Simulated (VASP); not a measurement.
# MnS (F-43m) in VASP: notebook, part 2 of 2

VASP 6.6.1. The steps go on from the part before.

## (4) Single point, r2SCAN+D4, collinear spin, ferromagnetic start

This run uses another cell than the first one, of 22.25 Å³/atom.

Input file POSCAR:

```
MnS
1.0
    0.0000000000      2.8127092706      2.8127092706
    2.8127092706      0.0000000000      2.8127092706
    2.8127092706      2.8127092706      0.0000000000
Mn S
1 1
Direct
    0.0000000000      0.0000000000      0.0000000000
    0.7500000000      0.7500000000      0.7500000000
```

Input file INCAR.step1:

```
SYSTEM = MnS
ALGO = Normal
EDIFF = 1E-4
ENCUT = 520
GGA = PE
ISMEAR = -1
ISPIN = 2
LASPH = .True.
LCHARG = .False.
LMAXMIX = 4
LREAL = .False.
LWAVE = .True.
MAGMOM = 4 0
NBANDS = 20
NELM = 150
PREC = Accurate
SIGMA = 0.05
```

Input file INCAR.step2:

```
SYSTEM = MnS
ALGO = Normal
EDIFF = 1E-6
ENCUT = 520
ISIF = 2
ISMEAR = -1
ISPIN = 2
ISTART = 1
IVDW = 13
LASPH = .True.
LCHARG = .True.
LELF = .True.
LMAXMIX = 4
LMIXTAU = .True.
LORBIT = 11
LREAL = .False.
LVHAR = .True.
LWAVE = .False.
MAGMOM = 4 0
METAGGA = R2SCAN
NBANDS = 20
NELM = 150
PREC = Accurate
SIGMA = 0.05
VDW_A1 = 0.51559235
VDW_A2 = 5.77342911
VDW_S6 = 1.0
VDW_S8 = 0.6018749
```

Input file KPOINTS:

```
k-points
0
Gamma
  9 9 9
  0 0 0
```

Potentials or basis: VASP PAW PBE potentials, release 64 (Mn_pv, S).

Launch:

```
> cat potpaw_PBE.64/Mn_pv/POTCAR potpaw_PBE.64/S/POTCAR > POTCAR
> cp INCAR.step1 INCAR
> mpirun -np 1 vasp_std > vasp.out
> cp INCAR.step2 INCAR
> mpirun -np 1 vasp_std > vasp.out
```

OUTCAR:

```text
SYSTEM = MnS
   EDIFF = 1E-6
   ENCUT = 520
   ISIF = 2
   ISMEAR = -1
   ISPIN = 2
   ISTART = 1
   IVDW = 13
   LASPH = .True.
   LORBIT = 11
   LREAL = .False.
   METAGGA = R2SCAN
   NELM = 150
   PREC = Accurate

 ion  position               nearest neighbor table
   1  0.000  0.000  0.000-   2 2.44   2 2.44   2 2.44   2 2.44
   2  0.750  0.750  0.750-   1 2.44   1 2.44   1 2.44   1 2.44

  LATTYP: Found a face centered cubic cell.
 ALAT       =     5.6254185412

  Lattice vectors:

 A1 = (   0.0000000000,   2.8127092706,   2.8127092706)
 A2 = (   2.8127092706,   0.0000000000,   2.8127092706)
 A3 = (   2.8127092706,   2.8127092706,   0.0000000000)

Analysis of symmetry for initial positions (statically):
=====================================================================
 Subroutine PRICEL returns:
 Original cell was already a primitive cell.

 Routine SETGRP: Setting up the symmetry group for a
 face centered cubic supercell.

 Subroutine GETGRP returns: Found 24 space group operations
 (whereof 24 operations were pure point group operations)
 out of a pool of 48 trial point group operations.

The static configuration has the point symmetry T_d .

Analysis of symmetry for dynamics (positions and initial velocities):
=====================================================================
 Subroutine PRICEL returns:
 Original cell was already a primitive cell.

 Routine SETGRP: Setting up the symmetry group for a
 face centered cubic supercell.

 Subroutine GETGRP returns: Found 24 space group operations
 (whereof 24 operations were pure point group operations)
 out of a pool of 48 trial point group operations.

The dynamic configuration has the point symmetry T_d .

Analysis of structural, dynamic, and magnetic symmetry:
=====================================================================
 Subroutine PRICEL returns:
 Original cell was already a primitive cell.

 Routine SETGRP: Setting up the symmetry group for a
 face centered cubic supercell.
[... 147 lines left out ...]
  ext. energy  EPLUGINS =         0.00000000
  ---------------------------------------------------
  free energy    TOTEN  =       -24.87925248 eV

  energy without entropy =      -24.87923660  energy(sigma->0) =      -24.87924454

 E-fermi :   4.5446     XC(G=0):  -9.8014

 val. band max:        4.2498900454   @ k =   0.0000   0.0000   0.0000
 cond. band min:       4.9349525596   @ k =   0.4444   0.4444   0.0000
 fundamental gap:      0.6850625141
 Fermi energy:         4.5446232287

 spin component 1

 k-point     1 :       0.0000    0.0000    0.0000
  band No.  band energies     occupation
      1     -48.8675      1.00000
      2     -48.8675      1.00000
      3     -48.8674      1.00000
      4     -10.1534      1.00000
      5      -0.9857      1.00000
      6      -0.9857      1.00000
[... 541 lines left out ...]
     19      18.1323      0.00000
     20      18.1323      0.00000

 [... further k-points ...]

 spin component 2

 k-point     1 :       0.0000    0.0000    0.0000
  band No.  band energies     occupation
      1     -42.6704      1.00000
      2     -42.6704      1.00000
      3     -42.6704      1.00000
      4      -9.8313      1.00000
      5       1.0198      1.00000
      6       1.0198      1.00000
[... 541 lines left out ...]
     19      18.9772      0.00000
     20      18.9772      0.00000

 [... further k-points ...]

------------------------ aborting loop because EDIFF is reached ----------------------------------------

  DFT-D4 for vdW energy calculation

  Edisp (eV):   -0.23854

  FORCE on cell =-STRESS in cart. coord.  units (eV):
  Direction    XX          YY          ZZ          XY          YZ          ZX
  --------------------------------------------------------------------------------------
  -------------------------------------------------------------------------------------
  Total       0.01796     0.01796     0.01796    -0.00000    -0.00000     0.00000
  in kB       0.64649     0.64649     0.64649    -0.00000    -0.00000     0.00000
  external pressure =        0.65 kB  Pullay stress =        0.00 kB

 VOLUME and BASIS-vectors are now :
 -----------------------------------------------------------------------------
  energy-cutoff  :      520.00
  volume of cell :       44.50
      direct lattice vectors                 reciprocal lattice vectors
     0.000000000  2.812709271  2.812709271    -0.177764551  0.177764551  0.177764551
     2.812709271  0.000000000  2.812709271     0.177764551 -0.177764551  0.177764551
     2.812709271  2.812709271  0.000000000     0.177764551  0.177764551 -0.177764551

 POSITION                                       TOTAL-FORCE (eV/Angst)
 -----------------------------------------------------------------------------------
      0.00000      0.00000      0.00000        -0.000000     -0.000000     -0.000000
      4.21906      4.21906      4.21906         0.000000      0.000000      0.000000
 -----------------------------------------------------------------------------------
    total drift:                               -0.000005     -0.000005     -0.000005

  FREE ENERGIE OF THE ION-ELECTRON SYSTEM (eV)
  ---------------------------------------------------
  free  energy   TOTEN  =       -25.1177955930 eV

  energy  without entropy=      -25.1177797167  energy(sigma->0) =      -25.11778765

 total charge

# of ion       s       p       d       tot
------------------------------------------
    1        0.269   6.207   4.875  11.350
    2        1.302   2.492   0.000   3.794
--------------------------------------------------
tot          1.571   8.699   4.875  15.144

 magnetization (x)

# of ion       s       p       d       tot
------------------------------------------
    1        0.048   0.063   4.360   4.471
    2        0.013   0.061   0.000   0.074
--------------------------------------------------
tot          0.061   0.124   4.360   4.545
```

OUTCAR.step1:

```text
SYSTEM = MnS
   EDIFF = 1E-4
   ENCUT = 520
   GGA = PE
   ISMEAR = -1
   ISPIN = 2
   LASPH = .True.
   LREAL = .False.
[... 1344 lines left out ...]
      0.00000      0.00000      0.00000         0.000000      0.000000      0.000000
      4.21906      4.21906      4.21906        -0.000000     -0.000000     -0.000000
 -----------------------------------------------------------------------------------
    total drift:                               -0.000000     -0.000000     -0.000000

  FREE ENERGIE OF THE ION-ELECTRON SYSTEM (eV)
  ---------------------------------------------------
  free  energy   TOTEN  =       -14.0876141850 eV

  energy  without entropy=      -14.0816049023  energy(sigma->0) =      -14.08460954
```

Run time: 1.9 min. Hardware: 1 thread of Intel Xeon 6975P-C (Granite Rapids), shared host; peak memory 0.22 GiB.

Results:

| Quantity | Value |
| --- | --- |
| Free energy | -25.1178 eV |
| Pressure | 0.1 GPa |
| Band gap on the k mesh | 0.69 eV (least direct gap 1.24 eV) |
| Net moment | 5.00 μB per cell |
| Site moments | Mn +4.47; S +0.07 μB |
| Valence electrons inside the program's atomic spheres | Mn 11.35; S 3.79 |
| Dispersion energy per atom | -0.119 eV |

Caveat: the PAW data sets were made with another functional, which shifts forces and pressure a little; an odd mesh through Γ misses points on the zone boundary, where band edges can lie; a cell with one magnetic atom can't hold antiferromagnetic order, which such compounds often take.

## (5) Single point, r2SCAN+rVV10, collinear spin, ferromagnetic start

This run uses another cell than the first one, of 22.25 Å³/atom.

Input file POSCAR:

```
MnS
1.0
    0.0000000000      2.8126142859      2.8126142859
    2.8126142859      0.0000000000      2.8126142859
    2.8126142859      2.8126142859      0.0000000000
Mn S
1 1
Direct
    0.0000000000      0.0000000000      0.0000000000
    0.7500000000      0.7500000000      0.7500000000
```

Input file INCAR.step1:

```
SYSTEM = MnS
PREC = Accurate
ENCUT = 520
ISMEAR = -1
SIGMA = 0.05
LREAL = .False.
LASPH = .True.
NELM = 150
ISPIN = 2
MAGMOM = 4 0
LMAXMIX = 4
NBANDS = 20
GGA = PE
ALGO = Normal
EDIFF = 1E-4
LWAVE = .True.
LCHARG = .False.
```

Input file INCAR.step2:

```
SYSTEM = MnS
PREC = Accurate
ENCUT = 520
EDIFF = 1E-6
ISMEAR = -1
SIGMA = 0.05
LREAL = .False.
LASPH = .True.
NELM = 150
ALGO = Normal
ISIF = 2
LWAVE = .False.
LCHARG = .False.
ISPIN = 2
MAGMOM = 4 0
LORBIT = 11
LMAXMIX = 4
METAGGA = R2SCAN
LMIXTAU = .True.
LUSE_VDW = .True.
IVDW_NL = 2
BPARAM = 11.95
CPARAM = 0.0093
NBANDS = 20
ISTART = 1
```

Input file KPOINTS:

```
Automatic mesh
0
Gamma
  9 9 9
  0 0 0
```

Potentials or basis: VASP PAW PBE potentials, release 64 (Mn_pv, S).

Launch:

```
> cat potpaw_PBE.64/Mn_pv/POTCAR potpaw_PBE.64/S/POTCAR > POTCAR
> cp INCAR.step1 INCAR
> mpirun -np 1 vasp_std > vasp.out
> cp INCAR.step2 INCAR
> mpirun -np 1 vasp_std > vasp.out
```

OUTCAR:

```text
SYSTEM = MnS
   PREC = Accurate
   ENCUT = 520
   EDIFF = 1E-6
   ISMEAR = -1
   LREAL = .False.
   LASPH = .True.
   NELM = 150
   ISIF = 2
   ISPIN = 2
   LORBIT = 11
   METAGGA = R2SCAN
   IVDW_NL = 2
   BPARAM = 11.95
   ISTART = 1

 ion  position               nearest neighbor table
   1  0.000  0.000  0.000-   2 2.44   2 2.44   2 2.44   2 2.44
   2  0.750  0.750  0.750-   1 2.44   1 2.44   1 2.44   1 2.44

  LATTYP: Found a face centered cubic cell.
 ALAT       =     5.6252285718

  Lattice vectors:

 A1 = (   0.0000000000,   2.8126142859,   2.8126142859)
 A2 = (   2.8126142859,   0.0000000000,   2.8126142859)
 A3 = (   2.8126142859,   2.8126142859,   0.0000000000)

Analysis of symmetry for initial positions (statically):
=====================================================================
 Subroutine PRICEL returns:
 Original cell was already a primitive cell.

 Routine SETGRP: Setting up the symmetry group for a
 face centered cubic supercell.

 Subroutine GETGRP returns: Found 24 space group operations
 (whereof 24 operations were pure point group operations)
 out of a pool of 48 trial point group operations.

The static configuration has the point symmetry T_d .

Analysis of symmetry for dynamics (positions and initial velocities):
=====================================================================
 Subroutine PRICEL returns:
 Original cell was already a primitive cell.

 Routine SETGRP: Setting up the symmetry group for a
 face centered cubic supercell.

 Subroutine GETGRP returns: Found 24 space group operations
 (whereof 24 operations were pure point group operations)
 out of a pool of 48 trial point group operations.

The dynamic configuration has the point symmetry T_d .

Analysis of structural, dynamic, and magnetic symmetry:
=====================================================================
 Subroutine PRICEL returns:
 Original cell was already a primitive cell.

 Routine SETGRP: Setting up the symmetry group for a
 face centered cubic supercell.

 Subroutine GETGRP returns: Found 24 space group operations
 (whereof 24 operations were pure point group operations)
[... 143 lines left out ...]

 Free energy of the ion-electron system (eV)
  ---------------------------------------------------
  ext. energy  EPLUGINS =         0.00000000
  ---------------------------------------------------
  free energy    TOTEN  =       -24.34162141 eV

  energy without entropy =      -24.34159947  energy(sigma->0) =      -24.34161044

 E-fermi :   4.5206     XC(G=0):  -9.8647

 val. band max:        4.2447010909   @ k =   0.0000   0.0000   0.0000
 cond. band min:       4.8890586416   @ k =   0.4444   0.4444   0.0000
 fundamental gap:      0.6443575507
 Fermi energy:         4.5206451626

 spin component 1

 k-point     1 :       0.0000    0.0000    0.0000
  band No.  band energies     occupation
      1     -48.8703      1.00000
      2     -48.8703      1.00000
      3     -48.8702      1.00000
      4     -10.1706      1.00000
      5      -0.9941      1.00000
      6      -0.9941      1.00000
[... 541 lines left out ...]
     19      18.1000      0.00000
     20      18.1001      0.00000

 [... further k-points ...]

 spin component 2

 k-point     1 :       0.0000    0.0000    0.0000
  band No.  band energies     occupation
      1     -42.6763      1.00000
      2     -42.6763      1.00000
      3     -42.6763      1.00000
      4      -9.8479      1.00000
      5       1.0096      1.00000
      6       1.0096      1.00000
[... 541 lines left out ...]
     19      18.9418      0.00000
     20      18.9418      0.00000

 [... further k-points ...]
[... 5 lines left out ...]
  --------------------------------------------------------------------------------------
  -------------------------------------------------------------------------------------
  Total        0.0245360      0.0245360      0.0245360      0.0000000      0.0000000      0.0000000
  in kB        0.8833927      0.8833927      0.8833927      0.0000000      0.0000000      0.0000000
  external PRESSURE =       0.8833927 kB  Pullay stress =       0.0000000 kB

 VOLUME and BASIS-vectors are now :
 -----------------------------------------------------------------------------
  energy-cutoff  :      520.00
  volume of cell :       44.50
      direct lattice vectors                 reciprocal lattice vectors
     0.000000000  2.812614286  2.812614286    -0.177770554  0.177770554  0.177770554
     2.812614286  0.000000000  2.812614286     0.177770554 -0.177770554  0.177770554
     2.812614286  2.812614286  0.000000000     0.177770554  0.177770554 -0.177770554

 POSITION                                       TOTAL-FORCE (eV/Angst)
 -----------------------------------------------------------------------------------
      0.00000      0.00000      0.00000         0.000000      0.000000      0.000000
      4.21892      4.21892      4.21892        -0.000000     -0.000000     -0.000000
 -----------------------------------------------------------------------------------
    total drift:                               -0.000005     -0.000005     -0.000005

  FREE ENERGIE OF THE ION-ELECTRON SYSTEM (eV)
  ---------------------------------------------------
  free  energy   TOTEN  =       -24.3416214129 eV

  energy  without entropy=      -24.3415994737  energy(sigma->0) =      -24.34161044

 total charge

# of ion       s       p       d       tot
------------------------------------------
    1        0.269   6.207   4.871  11.348
    2        1.301   2.487   0.000   3.788
--------------------------------------------------
tot          1.571   8.693   4.871  15.136

 magnetization (x)

# of ion       s       p       d       tot
------------------------------------------
    1        0.048   0.063   4.358   4.469
    2        0.013   0.060   0.000   0.073
--------------------------------------------------
tot          0.061   0.123   4.358   4.542
```

Wall time 1.9 min (1 thread of Intel Xeon 6975P-C (Granite Rapids), shared host); peak memory 0.33 GiB.

What came out:

```
Free energy                                           : -24.3416 eV
Pressure                                              : 0.1 GPa
Band gap on the k mesh                                : 0.64 eV (least direct gap 1.17 eV)
Net moment                                            : 5.00 μB per cell
Site moments                                          : Mn +4.47; S +0.07 μB
Valence electrons inside the program's atomic spheres : Mn 11.35; S 3.79
```

Caveat: the PAW data sets were made with another functional, which shifts forces and pressure a little; an odd mesh through Γ misses points on the zone boundary, where band edges can lie; a cell with one magnetic atom can't hold antiferromagnetic order, which such compounds often take.

## (6) The runs side by side

| level | cell | gap on the mesh (eV) | pressure (GPa) | moment (μB) |
| --- | --- | --- | --- | --- |
| r2SCAN+D3(BJ) | a = 3.972 Å, angles 60.0°, 2 atoms | 0.66 | 0.1 | 5.00 |
| r2SCAN+D3(BJ) | a = 3.976 Å, angles 60.0°, 2 atoms | 0.68 | -0.2 | 5.00 |
| r2SCAN+D4 | a = 3.978 Å, angles 60.0°, 2 atoms | 0.69 | 0.1 | 5.00 |
| r2SCAN+rVV10 | a = 3.978 Å, angles 60.0°, 2 atoms | 0.64 | 0.1 | 5.00 |

Alike in all rows: task single point; potentials or basis VASP PAW PBE potentials, release 64 (Mn_pv, S); spin collinear, ferromagnetic start; k mesh 9 × 9 × 9; cutoff (eV) 520; smearing fermi-dirac 0.05 eV.

Caveats: the PAW data sets were made with another functional, which shifts forces and pressure a little; an odd mesh through Γ misses points on the zone boundary, where band edges can lie; a cell with one magnetic atom can't hold antiferromagnetic order, which such compounds often take; three body term missing (at least some runs).

Total energies depend on the potentials used, so only differences within one code and one set of settings carry meaning.
